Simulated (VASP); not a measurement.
**CsCl: single point with r2SCAN**

CsCl:

```
CELL_PARAMETERS angstrom
8.32810 0.00000 0.00000
0.00000 8.32810 0.00000
0.00000 0.00000 8.32810
ATOMIC_POSITIONS crystal
Cs 0.99321 0.98963 0.99193
Cs 0.00895 0.99568 0.49425
Cs 0.99252 0.49503 0.99901
Cs 0.99754 0.49466 0.49957
Cs 0.50387 0.00207 0.00220
Cs 0.49322 0.00595 0.50083
Cs 0.49515 0.50021 0.00059
Cs 0.49292 0.49749 0.49633
Cl 0.22599 0.24393 0.25717
Cl 0.26629 0.24085 0.75701
Cl 0.25420 0.75077 0.25426
Cl 0.23213 0.75132 0.74933
Cl 0.74319 0.25700 0.23617
Cl 0.74441 0.25611 0.73999
Cl 0.75330 0.74954 0.26127
Cl 0.75095 0.74917 0.76486
```

```json
{
  "Program": "VASP 6.6.1",
  "Task": "single point",
  "Functional": "r2SCAN",
  "Potentials or basis": "VASP PAW PBE potentials, release 64 (Cs_sv, Cl)",
  "Cutoff": "440 eV",
  "k mesh": "2 × 2 × 2",
  "Occupations": "fermi-dirac, width 0.02 eV",
  "Spin": "no spin polarisation",
  "Dipole correction": "no",
  "Further INCAR settings": "ALGO = Normal; EDIFF = 1e-06; NBANDS = 78"
}
```

The pressure is -0.2 GPa and the largest force is 0.276 eV/Å. The band gap on the k mesh is 5.89 eV.

Forces in eV/Å, atoms in the order of the input:
```
Cs   0.067  0.126  0.100
Cs  -0.215 -0.003  0.079
Cs   0.061 -0.001  0.011
Cs  -0.049  0.051  0.037
Cs  -0.065 -0.059  0.019
Cs   0.137 -0.103 -0.009
Cs  -0.025  0.049 -0.017
Cs   0.043  0.066  0.048
Cl   0.242  0.073 -0.111
Cl  -0.212  0.103 -0.029
Cl  -0.032 -0.041 -0.083
Cl   0.207 -0.088  0.001
Cl  -0.044 -0.085  0.122
Cl   0.082 -0.079  0.045
Cl  -0.047  0.007 -0.053
Cl  -0.151 -0.018 -0.160
```

Levels at points of the mesh, in eV from the valence-band top:
| k point | band 62 | band 63 | band 64 | band 65 | band 66 | band 67 |
| --- | --- | --- | --- | --- | --- | --- |
| (0.00, 0.00, 0.00) | -0.01 | -0.01 | 0.00 | 5.89 | 5.93 | 5.94 |
| (0.50, 0.00, 0.00) | -0.11 | -0.09 | -0.08 | 6.30 | 6.35 | 6.86 |
| (0.00, 0.50, 0.00) | -0.10 | -0.09 | -0.08 | 6.32 | 6.34 | 6.90 |
| (0.00, 0.00, 0.50) | -0.10 | -0.09 | -0.08 | 6.32 | 6.33 | 6.91 |
| (0.50, 0.50, 0.00) | -0.13 | -0.11 | -0.08 | 6.76 | 6.78 | 6.82 |
| (0.00, 0.50, 0.50) | -0.11 | -0.11 | -0.09 | 6.79 | 6.80 | 6.81 |
| (0.50, 0.00, 0.50) | -0.13 | -0.11 | -0.10 | 6.76 | 6.79 | 6.83 |
| (0.50, 0.50, 0.50) | -0.36 | -0.35 | -0.34 | 7.99 | 8.01 | 8.03 |

Run time: 45 min on 1 thread of Oxide Virtual Turin-like Processor (shared host), peak memory 0.6 GiB.

Caveat: the atoms stand as in a frame of molecular dynamics; the PAW data sets were made with another functional, which shifts forces and pressure a little; spin-orbit coupling is left out, which moves the levels of the heavy elements. A k mesh can miss the band edges.
